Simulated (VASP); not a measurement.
A run of VASP 6.6.1 is set up as follows.

File INCAR:

```
SYSTEM = Cu
ALGO = Normal ; EDIFF = 1E-6
ENCUT = 600 ; GGA = CA
GGA_COMPAT = .FALSE. ; ISIF = 2
ISMEAR = 0 ; LASPH = .TRUE.
LCHARG = .FALSE. ; LREAL = .FALSE.
LWAVE = .FALSE. ; NBANDS = 12
NELM = 120 ; PREC = Accurate
SIGMA = 0.1
```

KPOINTS

```
k-points
0
G
  10 10 10
  0 0 0
```

POSCAR

```
Cu
1.0
   -1.3977970090      1.3977970090      1.3977970090
    1.3977970090     -1.3977970090      1.3977970090
    1.3977970090      1.3977970090     -1.3977970090
Cu
1
Direct
    0.0000000000      0.0000000000      0.0000000000
```

Potentials or basis: VASP PAW LDA potentials, release 64 (Cu).

Command:

```bash
$ cat potpaw_LDA.64/Cu/POTCAR > POTCAR
$ mpirun -np 1 vasp_std > vasp.out
```

**Question.** Estimate the band gap on the k mesh.

**Answer.** Zero (an odd number of electrons rules out a gap without spin polarisation).

**Question.** Predict the pressure.

**Answer.** 0.8 GPa.

Cost: the LDA single point behind this needed 8.3 s of wall time on one MPI rank of Intel Xeon 8481C. The host was shared, so the time is rough.
